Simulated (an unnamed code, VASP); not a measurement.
# AgRh4: VASP beside the unnamed code

```
Ag Rh
1.0
    -2.86735    2.86735    2.86735
     2.86735   -2.86735    2.86735
     2.86735    2.86735   -2.86735
Ag Rh
1 4
Direct
  0.00000 0.00000 0.00000
  0.00000 0.00000 0.50000
  0.00000 0.50000 0.00000
  0.50000 0.00000 0.00000
  0.50000 0.50000 0.50000
```

Change from the starting cell: species swapped into the MnGa4 type (Im-3m, No. 229).

Alike in both runs: functional PBE; k mesh 6 × 6 × 6; occupations gaussian, width 0.1 eV; no spin polarisation.

The unnamed code relaxed the structure, and its values are those at the end. VASP's run is a single point on that final structure, the one shown.

|  | VASP | unnamed code |
| --- | --- | --- |
| version | VASP 6.6.1 | unnamed code |
| potentials or method | VASP PAW PBE potentials, release 64 (Ag, Rh_pv) | scalar-relativistic, plane waves, PAW |
| plane-wave cutoff (eV) | 520 | 420 |
| valence electrons in the cell | 71 | 87 |

The unnamed code gave:

| Property | Result |
| --- | --- |
| gap on the k mesh at the Fermi level (eV) | none |
| pressure (GPa) | 0.1 |

Which values does VASP return?

gap on the k mesh at the Fermi level (eV): none; pressure (GPa): -0.1.

A gap of «none» marks a metal or a gap that the smearing closes. VASP's potentials hold 71 valence electrons a cell and the unnamed code's 87, so a difference there can come from the potentials and not from the codes.

Time and hardware:

|  | VASP | unnamed code |
| --- | --- | --- |
| wall time | not given | 27 s |
| run on | 1 core | 1 thread |
| processor | Intel Xeon Platinum 8259CL (Skylake/Cascade Lake) | AMD EPYC 7R13 (Zen 3) |
| launch command | `mpirun -np 1 vasp_std > vasp.out` | `dft run input.yaml --threads 1 --pin off --max-ram 2560MiB --backend cpu --events-out ev --progress --plain --runs-dir out` |

Each time is that of a single run on a shared host, so it is rough. The unnamed code's time covers its whole relaxation, of 8 steps. The unnamed code was a development build.
